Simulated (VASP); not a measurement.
Set up this calculation in VASP 6.6.1, as the native input.

| Property | Result |
| --- | --- |
| Task | single point |
| Functional | r2SCAN |
| Potentials or basis | VASP PAW PBE potentials, release 64 (Be, Pt) |
| Cutoff | 660 eV |
| k mesh | 7 × 7 × 4 |
| Occupations | fermi-dirac, width 0.1 eV |
| Spin | no spin polarisation |
| Dipole correction | no |
| Further INCAR settings | ALGO = Normal; EDIFF = 1e-06; NBANDS = 20 |

Crystal: BePt.

```
Be Pt
1.0
     3.07139    0.00000    0.00000
    -1.53570    2.65990    0.00000
     0.00000    0.00000    4.98769
Be Pt
2 2
Direct
  0.33333 0.66667 0.00000
  0.66666 0.33333 0.50000
  0.33333 0.66667 0.37750
  0.66666 0.33333 0.87750
```

The input as run:

POSCAR

```
BePt
1.0
    3.0713910000      0.0000000000      0.0000000000
   -1.5356960000      2.6599040000      0.0000000000
    0.0000000000      0.0000000000      4.9876890000
Be Pt
2 2
Direct
    0.3333300000      0.6666700000      0.0000000000
    0.6666600000      0.3333300000      0.5000000000
    0.3333300000      0.6666700000      0.3775000000
    0.6666600000      0.3333300000      0.8775000000
```

INCAR.step1

```
PREC = Accurate
ENCUT = 660
ISMEAR = -1
SIGMA = 0.1
LREAL = False
LASPH = True
NELM = 120
NBANDS = 20
GGA = PE
ALGO = Normal
EDIFF = 1E-5
LWAVE = True
LCHARG = False
GGA_COMPAT = False
```

INCAR.step2

```
PREC = Accurate
ENCUT = 660
EDIFF = 1E-6
ISMEAR = -1
SIGMA = 0.1
LREAL = False
LASPH = True
NELM = 120
ALGO = Normal
ISIF = 2
LWAVE = False
LCHARG = False
METAGGA = R2SCAN
LMIXTAU = True
NBANDS = 20
ISTART = 1
GGA_COMPAT = False
```

KPOINTS

```
regular mesh
0
Gamma
  7 7 4
```

Potentials or basis: VASP PAW PBE potentials, release 64 (Be, Pt).

The run is started by

```sh
$ cat potpaw_PBE.64/Be/POTCAR potpaw_PBE.64/Pt/POTCAR > POTCAR
$ cp INCAR.step1 INCAR
$ mpirun -np 1 vasp_std > vasp.out
$ cp INCAR.step2 INCAR
$ mpirun -np 1 vasp_std > vasp.out
```

It gave:

- Pressure: 116.2 GPa
- Largest force: 0.166 eV/Å

Caveat: the cell stands under pressure; the PAW data sets were made with another functional, which shifts forces and pressure a little.

Run time: 3.5 min on 1 thread of Intel Xeon 8481C, on a shared host, peak memory 0.21 GiB.
